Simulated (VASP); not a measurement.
Here is a VASP 6.6.1 calculation.

File INCAR:

```
SYSTEM = Sn
PREC = Accurate
ENCUT = 520
EDIFF = 1E-6
ISMEAR = -1
SIGMA = 0.05
LREAL = .False.
LASPH = .True.
NELM = 150
ALGO = Normal
ISIF = 2
LWAVE = .False.
LCHARG = .True.
MAGMOM = 0 0 0 0 0 0
LORBIT = 11
LSORBIT = .True.
GGA_COMPAT = .False.
LORBMOM = .True.
LVHAR = .True.
NBANDS = 40
```

The input KPOINTS:

```
regular mesh
0
Gamma
  5 5 5
  0 0 0
```

The input POSCAR:

```
Sn
1.0
    0.0000000000      3.2333428000      3.2333428000
    3.2333428000      0.0000000000      3.2333428000
    3.2333428000      3.2333428000      0.0000000000
Sn
2
Direct
    0.7500000000      0.7500000000      0.7500000000
    0.5000000000      0.5000000000      0.5000000000
```

Potentials or basis: VASP PAW LDA potentials, release 64 (Sn_d).

The run is started by

```console
$ cat potpaw_LDA.64/Sn_d/POTCAR > POTCAR
$ mpirun -np 1 vasp_ncl > vasp.out
```

Estimate the pressure.

0.3 GPa.

What does it give for the net moment?

0.00 μB per cell.

Moments on the atoms (μB; x, y, z):
```
Sn  0.00 0.00 0.00
Sn  0.00 0.00 0.00
```

The LDA single point with spin-orbit coupling behind this (2 atoms in its input) took 39 s (wall time) on one MPI rank of Intel Xeon Platinum 8488C (Sapphire Rapids). The host was shared, so the time is rough.
